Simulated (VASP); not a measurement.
Runs of VASP 6.6.1 on Sn. The structure is that of space group Fd-3m (No. 227), or close to it. The cells are those of the table. This isn't the form of Sn at room conditions, which is tetragonal (white tin).

| cell | gap on the mesh (eV) | pressure (GPa) |
| --- | --- | --- |
| a = 4.996 Å, angles 60.0°, 2 atoms | none | (a) |
| a = 4.811 Å, angles 60.0°, 2 atoms | none | -3.8 |
| a = 4.441 Å, angles 60.0°, 2 atoms | none | 6.7 |
| a = 4.256 Å, angles 60.0°, 2 atoms | - | 18.8 |
| a = 4.349, b = 4.349, c = 4.256 Å, angles 60.7, 60.7, 58.6°, 2 atoms | none | (b) |

Alike in all rows: task single point; level PBEsol; potentials or basis VASP PAW PBE potentials, release 64 (Sn_d); no spin polarisation; k mesh 16 × 16 × 16; cutoff (eV) 520; smearing gaussian 0.15 eV.

Q: Estimate the missing entries.

A: (a) -5.5; (b) 14.1.

Caveats: the PAW data sets were made with another functional, which shifts forces and pressure a little; spin-orbit coupling is left out, which moves the levels of the heavy elements; the cell stands under pressure (at least some runs); the cell stands under tension (at least some runs).

A k mesh can miss the band edges, and the runs leave out spin-orbit coupling on Sn.

A gap of «none» marks levels without a gap at the run's occupations.

Run times: 5 timed runs behind this (PBEsol single point; inputs of 2 atoms) needed 72 s to 4.9 min of wall time each (median 3.9 min), on one MPI rank of virtual AMD Turin. Launch command: `mpirun -np 1 vasp_std > vasp.out`. The hosts were shared, so the times are rough.
